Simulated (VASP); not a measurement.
# SnSe (Pnma) in VASP: notebook, part 2 of 2

VASP 6.6.1. The steps go on from the part before.

### Step 3. Single point, PBE+D3(BJ) (27.81 Å³/atom)

This run uses another cell than the first one, of 27.81 Å³/atom.

File INCAR:

```
PREC     = Accurate       # precision mode
ENCUT    = 520            # plane-wave cutoff, eV
EDIFF    = 1E-6           # SCF threshold, eV
ISMEAR   = 0              # smearing method
SIGMA    = 0.02           # smearing width, eV
LREAL    = F              # projectors in reciprocal space
LASPH    = T              # aspherical terms in the spheres
NELM     = 80             # most SCF steps
ALGO     = Normal         # electronic algorithm
ISIF     = 2              # what is computed and relaxed
LWAVE    = F              # write WAVECAR
LCHARG   = T              # write CHGCAR
GGA      = PE             # functional
IVDW     = 12             # dispersion correction
LELF     = T              # ELF
LVHAR    = T            
NBANDS   = 50             # bands
```

File KPOINTS:

```
Automatic mesh
0
Gamma
  4 8 8
```

File POSCAR:

```
SnSe
1.0
   11.7096266751      0.0000000000      0.0000000000
    0.0000000000      4.1965915071      0.0000000000
    0.0000000000      0.0000000000      4.5273754341
Sn Se
4 4
Direct
    0.1202132145      0.2500000000      0.1131762084
    0.3797867855      0.7500000000      0.6131762084
    0.6202132145      0.2500000000      0.3868237916
    0.8797867855      0.7500000000      0.8868237916
    0.3552451065      0.2500000000      0.0241464505
    0.1447548935      0.7500000000      0.5241464505
    0.8552451065      0.2500000000      0.4758535495
    0.6447548935      0.7500000000      0.9758535495
```

Potentials or basis: VASP PAW PBE potentials, release 64 (Sn_d, Se).

On the command line:

```console
$ cat potpaw_PBE.64/Sn_d/POTCAR potpaw_PBE.64/Se/POTCAR > POTCAR
$ mpirun -np 1 vasp_std > vasp.out
```

OUTCAR:

```text
PREC = Accurate
   ENCUT = 520
   EDIFF = 1E-6
   ISMEAR = 0
   LREAL = F
   LASPH = T
   NELM = 80
   ISIF = 2
   GGA = PE
   IVDW = 12
 IVDW          = 12

 ion  position               nearest neighbor table
   1  0.120  0.250  0.113-   5 2.78   6 2.82   6 2.82   4 3.66   4 3.66
   2  0.380  0.750  0.613-   6 2.78   5 2.82   5 2.82   3 3.66   3 3.66
   3  0.620  0.250  0.387-   7 2.78   8 2.82   8 2.82   2 3.66   2 3.66
   4  0.880  0.750  0.887-   8 2.78   7 2.82   7 2.82   1 3.66   1 3.66
   5  0.355  0.250  0.024-   1 2.78   2 2.82   2 2.82
   6  0.145  0.750  0.524-   2 2.78   1 2.82   1 2.82
   7  0.855  0.250  0.476-   3 2.78   4 2.82   4 2.82
   8  0.645  0.750  0.976-   4 2.78   3 2.82   3 2.82

  LATTYP: Found a simple orthorhombic cell.
 ALAT       =     4.1965915071
 B/A-ratio  =     1.0788220456
 C/A-ratio  =     2.7902707841

  Lattice vectors:

 A1 = (   0.0000000000,   4.1965915071,   0.0000000000)
 A2 = (   0.0000000000,   0.0000000000,   4.5273754341)
 A3 = (  11.7096266751,   0.0000000000,   0.0000000000)

Analysis of symmetry for initial positions (statically):
=====================================================================
 Subroutine PRICEL returns:
 Original cell was already a primitive cell.

 Routine SETGRP: Setting up the symmetry group for a
 simple orthorhombic supercell.

 Subroutine GETGRP returns: Found  8 space group operations
 (whereof  2 operations were pure point group operations)
 out of a pool of  8 trial point group operations.

The static configuration has the point symmetry S_2 .
 The point group associated with its full space group is D_2h.

Analysis of symmetry for dynamics (positions and initial velocities):
=====================================================================
 Subroutine PRICEL returns:
 Original cell was already a primitive cell.

 Routine SETGRP: Setting up the symmetry group for a
 simple orthorhombic supercell.

 Subroutine GETGRP returns: Found  8 space group operations
 (whereof  2 operations were pure point group operations)
 out of a pool of  8 trial point group operations.

The dynamic configuration has the point symmetry S_2 .
 The point group associated with its full space group is D_2h.

 Subroutine INISYM returns: Found  8 space group operations
 (whereof  2 operations are pure point group operations),
 and found     1 'primitive' translations

----------------------------------------------------------------------------------------

                                     Primitive cell

  volume of cell :     222.4776

  direct lattice vectors                    reciprocal lattice vectors
    11.709626675  0.000000000  0.000000000     0.085399819  0.000000000  0.000000000
     0.000000000  4.196591507  0.000000000     0.000000000  0.238288620  0.000000000
     0.000000000  0.000000000  4.527375434     0.000000000  0.000000000  0.220878523

  length of vectors
    11.709626675  4.196591507  4.527375434     0.085399819  0.238288620  0.220878523

  position of ions in fractional coordinates (direct lattice)
     0.120213214  0.250000000  0.113176208
     0.379786786  0.750000000  0.613176208
     0.620213214  0.250000000  0.386823792
     0.879786786  0.750000000  0.886823792
     0.355245106  0.250000000  0.024146450
     0.144754894  0.750000000  0.524146450
     0.855245106  0.250000000  0.475853550
     0.644754894  0.750000000  0.975853550
[... 64 lines left out ...]
 [... further k-points ...]
   k-points           NKPTS =     75   k-points in BZ     NKDIM =     75   number of bands    NBANDS=     50
   number of dos      NEDOS =    301   number of ions     NIONS =      8
   total plane-waves  NPLWV = 103680
   dimension x,y,z NGX =    90 NGY =   32 NGZ =   36
   dimension x,y,z NGXF=   180 NGYF=   64 NGZF=   72
   ions per type =               4   4
   NGX,Y,Z   is equivalent  to a cutoff of  12.78, 12.68, 13.22 a.u.
   NGXF,Y,Z  is equivalent  to a cutoff of  25.56, 25.35, 26.44 a.u.
 SYSTEM =  unknown system
   PREC   = accura    normal or accurate (medium, high low for compatibility)
   ISTART =      0    job   : 0-new  1-cont  2-samecut
   ICHARG =      2    charge: 1-file 2-atom 10-const
   ISPIN  =      1    spin polarized calculation?
   LNONCOLLINEAR =      F non collinear calculations
   LSORBIT =      F    spin-orbit coupling
   LASPH  =      T    aspherical Exc in radial PAW
   ENCUT  =  520.0 eV  38.22 Ry    6.18 a.u.  21.77  7.80  8.42*2*pi/ulx,y,z
   NELM   =     80;   NELMIN=  2; NELMDL= -5     # of ELM steps
   EDIFF  = 0.1E-05   stopping-criterion for ELM
   LREAL  =      F    real-space projection
   EDIFFG = 0.1E-04   stopping-criterion for IOM
   NSW    =      0    number of steps for IOM
   IBRION =     -1    ionic relax: 0-MD 1-quasi-New 2-CG
   NFREE  =      0    steps in history (QN), initial steepest desc. (CG)
   ISIF   =      2    stress and relaxation
   ISYM   =      2    0-nonsym 1-usesym 2-fastsym
   POTIM  = 0.5000    time-step for ionic-motion
   TEBEG  =    0.0;   TEEND  =   0.0 temperature during run
   PSTRESS=    0.0 pullay stress
   NELECT =      80.0000    total number of electrons
   NUPDOWN=      -1.0000    fix difference up-down
   EMIN   =  10.00;   EMAX   =-10.00  energy-range for DOS
   EFERMI =   0.00;   METHOD = LEGACY
   ISMEAR =     0;   SIGMA  =   0.02  broadening in eV -4-tet -1-fermi 0-gaus
   EFERMI_NEDOS =   21; number of points for ismear=-14 and -15
   IALGO  =     38    algorithm
   IMIX   =      4    mixing-type and parameters
     AMIX     =   0.40;   BMIX     =  1.00
     AMIX_MAG =   1.60;   BMIX_MAG =  1.00
  volume/ion in A,a.u.               =      27.81       187.67
  Fermi-wavevector in a.u.,A,eV,Ry     =   1.164151  2.199927 18.439270  1.355248
  Thomas-Fermi vector in A             =   2.300693
   LORBIT       =      0    0 simple, 1 ext, 2 COOP (PROOUT), +10 PAW based schemes
   GGA     = PE    functional components
   LHFCALC =     F    Hartree Fock is set to
   AEXX    =    0.0000 exact exchange contribution
   IVDW    =    12    specifies the selected vdW correction
   LEPSILON=     F    determine dielectric tensor
   LRPA    =     F    only Hartree local field effects (RPA)
 non-spin polarized calculation
 Gauss-broadening in eV      SIGMA  =   0.02
  energy-cutoff  :      520.00
  volume of cell :      222.48
 maximum number of plane-waves:      6032
 NGX is ok and might be reduce to    90

 number of electron      80.0000009 magnetization

 Free energy of the ion-electron system (eV)
  ---------------------------------------------------
  ext. energy  EPLUGINS =         0.00000000
  ---------------------------------------------------
  free energy    TOTEN  =       -32.88215554 eV

  energy without entropy =      -32.88215554  energy(sigma->0) =      -32.88215554

 E-fermi :   5.1060     XC(G=0):  -9.5056

 val. band max:        4.9714697284   @ k =   0.0000   0.0000   0.3750
 cond. band min:       5.6514073548   @ k =   0.0000   0.3750   0.0000
 fundamental gap:      0.6799376264
 Fermi energy:         5.1060379380

 k-point     1 :       0.0000    0.0000    0.0000
  band No.  band energies     occupation
      1     -16.3149      2.00000
      2     -16.3062      2.00000
      3     -16.3027      2.00000
      4     -16.3002      2.00000
      5     -16.3000      2.00000
      6     -16.2971      2.00000
[... 1261 lines left out ...]
     49       9.1258      0.00000
     50       9.1259      0.00000

 [... further k-points ...]

------------------------ aborting loop because EDIFF is reached ----------------------------------------

 Edisp (eV)   -2.78509

 E8    (eV) :    -1.2582

  FORCE on cell =-STRESS in cart. coord.  units (eV):
  Direction    XX          YY          ZZ          XY          YZ          ZX
  --------------------------------------------------------------------------------------
  -------------------------------------------------------------------------------------
  Total      -1.89845    -1.91785    -1.93014     0.00000    -0.00000     0.00000
  in kB     -13.67170   -13.81147   -13.89995     0.00000    -0.00000     0.00000
  external pressure =      -13.79 kB  Pullay stress =        0.00 kB

 VOLUME and BASIS-vectors are now :
 -----------------------------------------------------------------------------
  energy-cutoff  :      520.00
  volume of cell :      222.48
      direct lattice vectors                 reciprocal lattice vectors
    11.709626675  0.000000000  0.000000000     0.085399819  0.000000000  0.000000000
     0.000000000  4.196591507  0.000000000     0.000000000  0.238288620  0.000000000
     0.000000000  0.000000000  4.527375434     0.000000000  0.000000000  0.220878523

 POSITION                                       TOTAL-FORCE (eV/Angst)
 -----------------------------------------------------------------------------------
      1.40765      1.04915      0.51239        -0.011334      0.000000     -0.009119
      4.44716      3.14744      2.77608         0.011334      0.000000     -0.009119
      7.26247      1.04915      1.75130        -0.011334     -0.000000      0.009119
     10.30197      3.14744      4.01498         0.011334     -0.000000      0.009119
      4.15979      1.04915      0.10932         0.008557     -0.000000      0.008068
      1.69503      3.14744      2.37301        -0.008557      0.000000      0.008068
     10.01460      1.04915      2.15437         0.008557     -0.000000     -0.008068
      7.54984      3.14744      4.41806        -0.008557     -0.000000     -0.008068
 -----------------------------------------------------------------------------------
    total drift:                                0.000000      0.000000      0.000000

  FREE ENERGIE OF THE ION-ELECTRON SYSTEM (eV)
  ---------------------------------------------------
  free  energy   TOTEN  =       -35.6672427908 eV

  energy  without entropy=      -35.6672427908  energy(sigma->0) =      -35.66724279
```

Wall time 14 min (1 thread of Oxide Virtual Turin-like, shared host); peak memory 0.72 GiB.

Results:

```
Free energy                : -35.6672 eV
Pressure                   : -1.4 GPa
Largest force              : 0.015 eV/Å
Band gap on the k mesh     : 0.68 eV (least direct gap 0.93 eV)
Dispersion energy per atom : -0.348 eV
```

Forces in eV/Å, atoms in the order of the input:
```
Sn  -0.011  0.000 -0.009
Sn   0.011  0.000 -0.009
Sn  -0.011  0.000  0.009
Sn   0.011  0.000  0.009
Se   0.009  0.000  0.008
Se  -0.009  0.000  0.008
Se   0.009  0.000 -0.008
Se  -0.009  0.000 -0.008
```

Levels at points of the mesh, in eV from the valence-band top:
| k point | band 38 | band 39 | band 40 | band 41 | band 42 | band 43 |
| --- | --- | --- | --- | --- | --- | --- |
| (0.00, 0.00, 0.00) | -1.13 | -0.64 | -0.46 | 0.79 | 2.81 | 3.01 |
| (0.50, 0.00, 0.00) | -1.73 | -0.49 | -0.49 | 2.54 | 2.54 | 2.70 |
| (0.00, 0.50, 0.00) | -0.90 | -0.78 | -0.78 | 1.11 | 1.11 | 1.27 |
| (0.50, 0.50, 0.00) | -0.96 | -0.96 | -0.96 | 1.43 | 1.43 | 1.43 |
| (0.00, 0.00, 0.50) | -0.74 | -0.21 | -0.21 | 1.27 | 1.27 | 1.66 |
| (0.50, 0.00, 0.50) | -0.43 | -0.23 | -0.23 | 1.25 | 1.25 | 1.70 |
| (0.00, 0.50, 0.50) | -2.16 | -1.30 | -1.30 | 2.63 | 2.63 | 3.06 |
| (0.50, 0.50, 0.50) | -1.46 | -1.46 | -1.46 | 2.54 | 2.54 | 2.54 |

Caveat: semilocal functionals underestimate gaps, and a narrow one can read as zero; spin-orbit coupling is left out, which moves the levels of the heavy elements. A k mesh can miss the band edges.

### Step 4. Relaxation of shape and atoms at fixed volume, PBE+D3(BJ) (23.09 Å³/atom)

This run uses another cell than the first one, of 23.09 Å³/atom.

File INCAR:

```
SYSTEM = SnSe
PREC = Accurate
ENCUT = 600
EDIFF = 1E-6
ISMEAR = 0
SIGMA = 0.02
LREAL = .FALSE.
LASPH = .TRUE.
NELM = 60
ALGO = Fast
ISIF = 4
LWAVE = .FALSE.
LCHARG = .FALSE.
GGA = PE
IVDW = 12
IBRION = 2
NSW = 50
EDIFFG = -0.01
KPAR = 4
```

File KPOINTS:

```
Automatic mesh
0
G
  4 8 8
  0 0 0
```

File POSCAR:

```
SnSe
1.0
   11.0266121530      0.0000000000      0.0000000000
    0.0000000000      4.0489201636      0.0000000000
    0.0000000000      0.0000000000      4.1369640880
Sn Se
4 4
Direct
    0.1160390879      0.2500000000      0.0548925657
    0.3839609121      0.7500000000      0.5548925657
    0.6160390879      0.2500000000      0.4451074343
    0.8839609121      0.7500000000      0.9451074343
    0.3597560254      0.2500000000      0.0158508780
    0.1402439746      0.7500000000      0.5158508780
    0.8597560254      0.2500000000      0.4841491220
    0.6402439746      0.7500000000      0.9841491220
```

On the command line:

```console
$ cat potpaw_PBE.64/Sn_d/POTCAR potpaw_PBE.64/Se/POTCAR > POTCAR
$ mpirun -np 4 vasp_std > vasp.out
```

It took 62 min on 4 MPI ranks of Oxide Virtual Turin-like, shared host; peak memory 0.78 GiB.

The run converged. Its results:

```yaml
Free_energy: -35.2845 eV
Energy_gained_by_relaxing: 1.8 meV/atom
Ionic_steps: 26
Pressure_after_relaxing: 6.5 GPa
Band_gap_on_the_k_mesh: zero (bands 40 and 41 overlap by 0.05 eV)
Dispersion_energy_per_atom: -0.419 eV
```

Forces on the atoms (eV/Å):
```
Sn  -0.001  0.000 -0.002
Sn   0.001  0.000 -0.002
Sn  -0.001  0.000  0.002
Sn   0.001  0.000  0.002
Se  -0.001  0.000 -0.002
Se   0.001  0.000 -0.002
Se  -0.001  0.000  0.002
Se   0.001  0.000  0.002
```

Stress tensor (GPa, compression positive):
```
6.56 0.00 0.00
0.00 6.50 0.00
0.00 0.00 6.47
```

The path:
| step | energy change (eV) | largest force (eV/Å) | pressure (GPa) | volume (Å³) |
| --- | --- | --- | --- | --- |
| 1 | 0.0000 | 0.1716 | 7.17 | 184.70 |
| 2 | -0.0063 | 0.0803 | 6.96 | 184.70 |
| 3 | -0.0077 | 0.0387 | 6.82 | 184.70 |
| 4 | -0.0087 | 0.0233 | 6.77 | 184.70 |
| 5 | -0.0087 | 0.0264 | 6.78 | 184.70 |
| 6 | -0.0089 | 0.0227 | 6.77 | 184.70 |
| 7 | -0.0094 | 0.0184 | 6.75 | 184.70 |
| 8 | -0.0097 | 0.0240 | 6.73 | 184.70 |
| 9 | -0.0099 | 0.0275 | 6.76 | 184.70 |
| 10 | -0.0105 | 0.0365 | 6.73 | 184.70 |
| 11 | -0.0106 | 0.0619 | 6.75 | 184.70 |
| 12 | -0.0107 | 0.0514 | 6.71 | 184.70 |
| 13 | -0.0108 | 0.0495 | 6.70 | 184.70 |
| 14 | -0.0112 | 0.0446 | 6.70 | 184.70 |
| 15 | -0.0118 | 0.0353 | 6.68 | 184.70 |
| 16 | -0.0126 | 0.0192 | 6.59 | 184.70 |
| 17 | -0.0124 | 0.0311 | 6.52 | 184.70 |
| 18 | -0.0128 | 0.0161 | 6.58 | 184.70 |
| 19 | -0.0127 | 0.0214 | 6.54 | 184.70 |
| 20 | -0.0128 | 0.0177 | 6.56 | 184.70 |
| 21 | -0.0132 | 0.0128 | 6.52 | 184.70 |
| 22 | -0.0135 | 0.0095 | 6.52 | 184.70 |
| 23 | -0.0138 | 0.0103 | 6.51 | 184.70 |
| 24 | -0.0139 | 0.0127 | 6.55 | 184.70 |
| 25 | -0.0141 | 0.0076 | 6.50 | 184.70 |
| 26 | -0.0143 | 0.0025 | 6.51 | 184.70 |

Final structure:
```xyz
8
Lattice="11.0387 0.0000 0.0000 0.0000 4.0604 0.0000 0.0000 0.0000 4.1208" Properties=species:S:1:pos:R:3 pbc="T T T"
Sn    1.2824    1.0151    0.0963
Sn    4.2369    3.0453    2.1567
Sn    6.8018    1.0151    1.9641
Sn    9.7563    3.0453    4.0245
Se    3.9864    1.0151    0.0309
Se    1.5330    3.0453    2.0913
Se    9.5057    1.0151    2.0295
Se    7.0523    3.0453    4.0899
```

Levels at points of the mesh, in eV from the Fermi level:
```
           k point  band 36  band 37  band 38  band 39  band 40  band 41  band 42  band 43  band 44  band 45
(0.00, 0.00, 0.00)    -2.22    -2.03    -1.69    -1.03    -0.86    -0.02     3.11     3.34     3.45     3.49
(0.50, 0.00, 0.00)    -2.61    -2.42    -2.42    -0.90    -0.90     2.56     2.56     2.81     2.81     3.79
(0.00, 0.50, 0.00)    -1.87    -1.31    -1.31    -0.33    -0.33     0.51     0.51     1.13     1.13     1.72
(0.50, 0.50, 0.00)    -2.34    -0.87    -0.87    -0.87    -0.87     1.37     1.37     1.37     1.37     1.56
(0.00, 0.00, 0.50)    -1.74    -0.92    -0.92    -0.41    -0.41     0.62     0.62     1.15     1.15     1.64
(0.50, 0.00, 0.50)    -1.92    -0.54    -0.54    -0.18    -0.18     0.71     0.71     0.87     0.87     1.45
(0.00, 0.50, 0.50)    -4.18    -2.57    -2.57    -2.29    -2.29     2.64     2.64     2.79     2.79     4.91
(0.50, 0.50, 0.50)    -4.88    -1.94    -1.94    -1.94    -1.94     2.07     2.07     2.07     2.07     5.44
```

Caveat: semilocal functionals underestimate gaps, and a narrow one can read as zero; spin-orbit coupling is left out, which moves the levels of the heavy elements.

### Step 5. Summary

```csv
task,cell,cutoff (eV),smearing,gap on the mesh (eV),pressure (GPa),largest force (eV/Å)
single point,"a = 11.485, b = 4.168, c = 4.386 Å, 8 atoms, atomic positions A",520,gaussian 0.01 eV,0.56,0.0,0.02
single point,"a = 11.710, b = 4.197, c = 4.527 Å, 8 atoms, atomic positions B",520,gaussian 0.02 eV,0.68,-1.4,0.01
relaxation of shape and atoms at fixed volume,"relaxed from a = 11.027, b = 4.049, c = 4.137 Å, 8 atoms, atomic positions C",600,gaussian 0.02 eV,none,6.5,-
```

Alike in all rows: level PBE+D3(BJ); potentials or basis VASP PAW PBE potentials, release 64 (Sn_d, Se); no spin polarisation; k mesh 4 × 8 × 8.

Caveats: semilocal functionals underestimate gaps, and a narrow one can read as zero; spin-orbit coupling is left out, which moves the levels of the heavy elements.

Total energies depend on the potentials used, so only differences within one code and one set of settings carry meaning.

The gap in the log of VASP goes by the Fermi energy; the results here count the filled bands.